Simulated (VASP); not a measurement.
Write the native input for VASP 6.6.1 that does the following.

```
Task                   : single point
Functional             : PBE
Dispersion             : D3(BJ)
Potentials or basis    : VASP PAW PBE potentials, release 64 (Se)
Cutoff                 : 520 eV
k mesh                 : 12 × 12 × 8
Occupations            : gaussian, width 0.05 eV
Spin                   : no spin polarisation
Dipole correction      : no
Further INCAR settings : ALGO = Normal; EDIFF = 1e-06; NBANDS = 16
```

The structure of Se lies in POSCAR:

```
Se
1.0
    4.0297272515      0.0000000000      0.0000000000
   -2.0148636257      3.4898461701      0.0000000000
    0.0000000000      0.0000000000      5.5046074255
Se
3
Direct
    0.2473450684      0.0000000000      0.3333333333
    0.0000000000      0.2473450684      0.6666666667
    0.7526549316      0.7526549316      0.0000000000
```

This cell differs from its parent crystal: volume 25.804 Å^3 an atom, c/a of the conventional cell 1.3660.

These files were run (other wordings do the same):

INCAR

```
SYSTEM = Se
ALGO     = Normal         ! electronic algorithm
EDIFF    = 1E-6           ! SCF threshold, eV
ENCUT    = 520            ! plane-wave cutoff, eV
GGA      = PE             ! functional
ISIF     = 2              ! what is computed and relaxed
ISMEAR   = 0              ! smearing method
IVDW     = 12             ! dispersion correction
LASPH    = .True.         ! aspherical terms in the spheres
LCHARG   = .True.         ! write CHGCAR
LELF     = .True.         ! ELF
LREAL    = .False.        ! projectors in reciprocal space
LVHAR    = .True.       
LWAVE    = .False.        ! write WAVECAR
NBANDS   = 16             ! bands
NELM     = 100            ! most SCF steps
PREC     = Accurate       ! precision mode
SIGMA    = 0.05           ! smearing width, eV
```

KPOINTS

```
k-points
0
Gamma
  12 12 8
  0 0 0
```

Potentials or basis: VASP PAW PBE potentials, release 64 (Se).

The run is started by

```bash
$ cat potpaw_PBE.64/Se/POTCAR > POTCAR
$ mpirun -np 1 vasp_std > vasp.out
```

It gave:

| Quantity | Value |
| --- | --- |
| Pressure | -4.4 GPa |
| Largest force | 0.345 eV/Å |
| Dispersion energy per atom | -0.337 eV |

Caveat: pairwise dispersion overbinds metals, which lowers pressure and volume.

It took 54 s on 1 thread of Intel(R) Xeon(R) 6975P-C (Granite Rapids), with other jobs on the host, peak memory 0.28 GiB.
